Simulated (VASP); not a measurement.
# AlN in VASP: notebook

AlN is run at these levels: PBE; tasks: single point.

Everything below comes from runs of VASP 6.6.1. Logs are shortened: lines on timing, memory, paths and dates and some standing lists are left out, and cuts for length are marked.

## 1. The cell of the first run

The typed cell holds 8 atoms: a = 4.776 Å, b = 4.776 Å, c = 4.776 Å, α = 105.70°, β = 105.70°, γ = 117.32°.

The cell was generated, and may not be a known phase.

## 2. Single point, PBE

File INCAR:

```
PREC     = Accurate       # precision mode
ENCUT    = 520            # plane-wave cutoff, eV
EDIFF    = 1E-6           # SCF threshold, eV
ISMEAR   = 0              # smearing method
SIGMA    = 0.1            # smearing width, eV
LREAL    = F              # projectors in reciprocal space
LASPH    = T              # aspherical terms in the spheres
NELM     = 100            # most SCF steps
ALGO     = Normal         # electronic algorithm
ISIF     = 2              # what is computed and relaxed
LWAVE    = F              # write WAVECAR
LCHARG   = F              # write CHGCAR
GGA      = PE             # functional
NBANDS   = 26             # bands
```

File KPOINTS:

```
regular mesh
0
Gamma
  6 6 6
```

File POSCAR:

```
AlN
1.0
   -2.8843183850      2.8843183850      2.4842419478
    2.8843183850     -2.8843183850      2.4842419478
    2.8843183850      2.8843183850     -2.4842419478
Al N
4 4
Direct
    0.4938364812      0.4938293461      0.4062623730
    0.0875669732      0.0875741082      0.5937376270
    0.5061706539      0.9124330268      0.0000071350
    0.9124258918      0.5061635188      0.9999928650
   -0.0000465879      0.3063346575      0.3063230528
    1.0000116047      0.6936303594      0.6936769472
    0.3063696406      1.0000465879      0.3063812454
    0.6936653425     -0.0000116047      0.6936187546
```

Potentials or basis: VASP PAW PBE potentials, release 64 (Al, N).

Launch:

```sh
cat potpaw_PBE.64/Al/POTCAR potpaw_PBE.64/N/POTCAR > POTCAR
mpirun -np 1 vasp_std > vasp.out
```

OUTCAR:

```text
PREC = Accurate
   ENCUT = 520
   EDIFF = 1E-6
   ISMEAR = 0
   LREAL = F
   LASPH = T
   NELM = 100
   ISIF = 2
   GGA = PE

 ion  position               nearest neighbor table
   1  0.494  0.494  0.406-   7 1.95   5 1.95   8 2.00   6 2.00   2 2.60   2 2.60   4 2.96   3 2.96
                             3 2.96   4 2.96   4 3.13   3 3.13   2 3.31
   2  0.088  0.088  0.594-   8 1.95   6 1.95   7 2.00   5 2.00   1 2.60   1 2.60   3 2.96   4 2.96
                             4 2.96   3 2.96   3 3.13   4 3.13   1 3.31
   3  0.506  0.912  0.000-   5 1.95   8 1.95   6 2.00   7 2.00   4 2.60   4 2.60   2 2.96   1 2.96
                             1 2.96   2 2.96   2 3.13   1 3.13   4 3.31
   4  0.912  0.506  1.000-   6 1.95   7 1.95   5 2.00   8 2.00   3 2.60   3 2.60   1 2.96   2 2.96
                             2 2.96   1 2.96   1 3.13   2 3.13   3 3.31
   5  1.000  0.306  0.306-   3 1.95   1 1.95   4 2.00   2 2.00
   6  0.000  0.694  0.694-   4 1.95   2 1.95   3 2.00   1 2.00
   7  0.306  0.000  0.306-   1 1.95   4 1.95   2 2.00   3 2.00
   8  0.694  1.000  0.694-   2 1.95   3 1.95   1 2.00   4 2.00

  LATTYP: Found a body centered tetragonal cell.
 ALAT       =     5.7686367700
 C/A-ratio  =     0.8612925538

  Lattice vectors:

 A1 = (  -2.8843183850,   2.8843183850,   2.4842419478)
 A2 = (   2.8843183850,  -2.8843183850,   2.4842419478)
 A3 = (   2.8843183850,   2.8843183850,  -2.4842419478)

Analysis of symmetry for initial positions (statically):
=====================================================================
 Subroutine PRICEL returns:
 Original cell was already a primitive cell.

 Routine SETGRP: Setting up the symmetry group for a
 body centered tetragonal supercell.

 Subroutine GETGRP returns: Found  4 space group operations
 (whereof  4 operations were pure point group operations)
 out of a pool of 16 trial point group operations.

The static configuration has the point symmetry S_4 .

Analysis of symmetry for dynamics (positions and initial velocities):
=====================================================================
 Subroutine PRICEL returns:
 Original cell was already a primitive cell.

 Routine SETGRP: Setting up the symmetry group for a
 body centered tetragonal supercell.

 Subroutine GETGRP returns: Found  4 space group operations
 (whereof  4 operations were pure point group operations)
 out of a pool of 16 trial point group operations.

The dynamic configuration has the point symmetry S_4 .

 Subroutine INISYM returns: Found  4 space group operations
 (whereof  4 operations are pure point group operations),
 and found     1 'primitive' translations

----------------------------------------------------------------------------------------

                                     Primitive cell

  volume of cell :      82.6685

  direct lattice vectors                    reciprocal lattice vectors
    -2.884318385  2.884318385  2.484241948     0.000000000  0.173351182  0.201268641
     2.884318385 -2.884318385  2.484241948     0.173351182  0.000000000  0.201268641
     2.884318385  2.884318385 -2.484241948     0.173351182  0.173351182  0.000000000

  length of vectors
     4.775986092  4.775986092  4.775986092     0.265630755  0.265630755  0.245155592

  position of ions in fractional coordinates (direct lattice)
     0.493836481  0.493829346  0.406262373
     0.087566973  0.087574108  0.593737627
     0.506170654  0.912433027  0.000007135
     0.912425892  0.506163519  0.999992865
     0.999953412  0.306334658  0.306323053
     0.000011605  0.693630359  0.693676947
     0.306369641  0.000046588  0.306381245
     0.693665342  0.999988395  0.693618755

  ion indices of the primitive-cell ions
   primitive index   ion index
                 1           1
                 2           2
                 3           3
                 4           4
                 5           5
                 6           6
                 7           7
                 8           8

----------------------------------------------------------------------------------------

 KPOINTS: regular mesh

Automatic generation of k-mesh.
 Grid dimensions read from file:
 generate k-points for:    6    6    6

 Generating k-lattice:

  Cartesian coordinates                     Fractional coordinates (reciprocal lattice)
     0.000000000  0.028891864  0.033544773     0.166666667  0.000000000  0.000000000
     0.028891864  0.000000000  0.033544773     0.000000000  0.166666667  0.000000000
     0.028891864  0.028891864  0.000000000     0.000000000  0.000000000  0.166666667

  Length of vectors
     0.044271792  0.044271792  0.040859265

  Shift w.r.t. Gamma in fractional coordinates (k-lattice)
     0.000000000  0.000000000  0.000000000

 Subroutine IBZKPT returns following result:
 ===========================================

 Found     36 irreducible k-points:

 Following reciprocal coordinates:
            Coordinates               Weight
  0.000000  0.000000  0.000000      1.000000
  0.166667  0.000000  0.000000      8.000000
  0.333333 -0.000000  0.000000      8.000000
  0.500000 -0.000000  0.000000      4.000000
  0.166667  0.166667  0.000000      8.000000
  0.333333  0.166667  0.000000      8.000000
[... 16 lines left out ...]
 -0.333333  0.333333 -0.166667      4.000000
 -0.166667  0.333333  0.166667      8.000000
 [... further k-points ...]
   k-points           NKPTS =     36   k-points in BZ     NKDIM =     36   number of bands    NBANDS=     26
   number of dos      NEDOS =    301   number of ions     NIONS =      8
   total plane-waves  NPLWV =  46656
   dimension x,y,z NGX =    36 NGY =   36 NGZ =   36
   dimension x,y,z NGXF=    72 NGYF=   72 NGZF=   72
   ions per type =               4   4
   NGX,Y,Z   is equivalent  to a cutoff of  12.53, 12.53, 12.53 a.u.
   NGXF,Y,Z  is equivalent  to a cutoff of  25.06, 25.06, 25.06 a.u.
 SYSTEM =  unknown system
   PREC   = accura    normal or accurate (medium, high low for compatibility)
   ISTART =      0    job   : 0-new  1-cont  2-samecut
   ICHARG =      2    charge: 1-file 2-atom 10-const
   ISPIN  =      1    spin polarized calculation?
   LNONCOLLINEAR =      F non collinear calculations
   LSORBIT =      F    spin-orbit coupling
   LASPH  =      T    aspherical Exc in radial PAW
   ENCUT  =  520.0 eV  38.22 Ry    6.18 a.u.   8.88  8.88  8.88*2*pi/ulx,y,z
   NELM   =    100;   NELMIN=  2; NELMDL= -5     # of ELM steps
   EDIFF  = 0.1E-05   stopping-criterion for ELM
   LREAL  =      F    real-space projection
[... 7 lines left out ...]
   TEBEG  =    0.0;   TEEND  =   0.0 temperature during run
   PSTRESS=    0.0 pullay stress
   NELECT =      32.0000    total number of electrons
   NUPDOWN=      -1.0000    fix difference up-down
   EMIN   =  10.00;   EMAX   =-10.00  energy-range for DOS
   EFERMI =   0.00;   METHOD = LEGACY
   ISMEAR =     0;   SIGMA  =   0.10  broadening in eV -4-tet -1-fermi 0-gaus
   EFERMI_NEDOS =   21; number of points for ismear=-14 and -15
   IALGO  =     38    algorithm
   IMIX   =      4    mixing-type and parameters
     AMIX     =   0.40;   BMIX     =  1.00
     AMIX_MAG =   1.60;   BMIX_MAG =  1.00
  volume/ion in A,a.u.               =      10.33        69.73
  Fermi-wavevector in a.u.,A,eV,Ry     =   1.193103  2.254638 19.367833  1.423496
  Thomas-Fermi vector in A             =   2.329126
   LORBIT       =      0    0 simple, 1 ext, 2 COOP (PROOUT), +10 PAW based schemes
   GGA     = PE    functional components
   LHFCALC =     F    Hartree Fock is set to
   AEXX    =    0.0000 exact exchange contribution
   IVDW    =     0    specifies the selected vdW correction
   LEPSILON=     F    determine dielectric tensor
   LRPA    =     F    only Hartree local field effects (RPA)
 non-spin polarized calculation
 Gauss-broadening in eV      SIGMA  =   0.10
  energy-cutoff  :      520.00
  volume of cell :       82.67
 maximum number of plane-waves:      2240
   NGX = 17   NGY = 17   NGZ = 17

 number of electron      31.9999998 magnetization

 Free energy of the ion-electron system (eV)
  ---------------------------------------------------
  ext. energy  EPLUGINS =         0.00000000
  ---------------------------------------------------
  free energy    TOTEN  =       -49.34538839 eV

  energy without entropy =      -49.33248972  energy(sigma->0) =      -49.33893905

 E-fermi :   8.5254     XC(G=0): -11.2278

 val. band max:        8.4928168652   @ k =   0.5000   0.5000   0.5000
 cond. band min:       8.5420883566   @ k =  -0.3333   0.5000   0.3333
 fundamental gap:      0.0492714914
 Fermi energy:         8.5253730545

 k-point     1 :       0.0000    0.0000    0.0000
  band No.  band energies     occupation
      1      -9.2322      2.00000
      2      -5.7668      2.00000
      3      -5.7668      2.00000
      4      -5.3651      2.00000
      5       0.5427      2.00000
      6       2.2189      2.00000
[... 18 lines left out ...]
     25      16.6940      0.00000
     26      16.8594      0.00000

 k-point     2 :       0.1667    0.0000    0.0000
  band No.  band energies     occupation
      1      -9.0542      2.00000
      2      -6.0970      2.00000
      3      -5.8479      2.00000
      4      -5.3121      2.00000
      5       0.5303      2.00000
      6       1.5846      2.00000
[... 18 lines left out ...]
     25      16.1550      0.00000
     26      17.7602      0.00000

 k-point     3 :       0.3333   -0.0000    0.0000
  band No.  band energies     occupation
      1      -8.5580      2.00000
      2      -6.8027      2.00000
      3      -5.9989      2.00000
      4      -5.2988      2.00000
      5       0.3032      2.00000
      6       0.7497      2.00000
[... 572 lines left out ...]
 k-point    23 :      -0.3333    0.3333   -0.1667
  band No.  band energies     occupation
      1      -8.4591      2.00000
      2      -6.9143      2.00000
      3      -6.2685      2.00000
      4      -5.0312      2.00000
      5       0.4035      2.00000
      6       0.9100      2.00000
[... 18 lines left out ...]
     25      16.6927      0.00000
     26      17.8220      0.00000

 k-point    24 :      -0.1667    0.3333    0.1667
  band No.  band energies     occupation
      1      -8.4439      2.00000
      2      -6.9003      2.00000
      3      -6.1176      2.00000
      4      -5.2772      2.00000
      5       0.5283      2.00000
      6       0.7577      2.00000
[... 18 lines left out ...]
     25      16.6450      0.00000
     26      17.6241      0.00000

 [... further k-points ...]

------------------------ aborting loop because EDIFF is reached ----------------------------------------

  FORCE on cell =-STRESS in cart. coord.  units (eV):
  Direction    XX          YY          ZZ          XY          YZ          ZX
  --------------------------------------------------------------------------------------
  -------------------------------------------------------------------------------------
  Total        0.0345359      0.0345359     -0.0970286      0.0000000      0.0000000      0.0000000
  in kB        0.6693305      0.6693305     -1.8804865      0.0000001      0.0000000      0.0000000
  external PRESSURE =      -0.1806085 kB  Pullay stress =       0.0000000 kB

 VOLUME and BASIS-vectors are now :
 -----------------------------------------------------------------------------
  energy-cutoff  :      520.00
  volume of cell :       82.67
      direct lattice vectors                 reciprocal lattice vectors
    -2.884318385  2.884318385  2.484241948     0.000000000  0.173351182  0.201268641
     2.884318385 -2.884318385  2.484241948     0.173351182  0.000000000  0.201268641
     2.884318385  2.884318385 -2.484241948     0.173351182  0.173351182  0.000000000

 POSITION                                       TOTAL-FORCE (eV/Angst)
 -----------------------------------------------------------------------------------
      1.17177      1.17181      1.44435         0.003781      0.002304     -0.000176
      1.71255      1.71251     -1.03990        -0.003781     -0.002304     -0.000176
      1.17181     -1.17177      3.52414         0.002304     -0.003781      0.000176
      1.71251      4.05609      1.03990        -0.002304      0.003781      0.000176
     -1.11708      2.88415      2.48416         0.028707      0.001950      0.002109
      4.00140      0.00017     -0.00009        -0.028707     -0.001950      0.002109
      0.00017      1.76723      0.00009        -0.001950      0.028707     -0.002109
      2.88415      1.11708      2.48433         0.001950     -0.028707     -0.002109
 -----------------------------------------------------------------------------------
    total drift:                               -0.000000      0.000001      0.000001

  FREE ENERGIE OF THE ION-ELECTRON SYSTEM (eV)
  ---------------------------------------------------
  free  energy   TOTEN  =       -49.3453883924 eV

  energy  without entropy=      -49.3324897168  energy(sigma->0) =      -49.33893905
```

Run time: 52 s. Hardware: 1 thread of Intel Xeon Platinum 8259CL at 2.50GHz (Skylake/Cascade Lake), shared host; peak memory 0.22 GiB.

What came out:

```
Free energy            : -49.3454 eV
Pressure               : 0.0 GPa
Largest force          : 0.029 eV/Å
Band gap on the k mesh : zero (bands 16 and 17 overlap by 0.90 eV)
```

Forces on the atoms (eV/Å):
```
Al   0.004  0.002  0.000
Al  -0.004 -0.002  0.000
Al   0.002 -0.004  0.000
Al  -0.002  0.004  0.000
N    0.029  0.002  0.002
N   -0.029 -0.002  0.002
N   -0.002  0.029 -0.002
N    0.002 -0.029 -0.002
```

(Part 1 of 2 ends here.)

The gap in the log of VASP goes by the Fermi energy; the results here count the filled bands.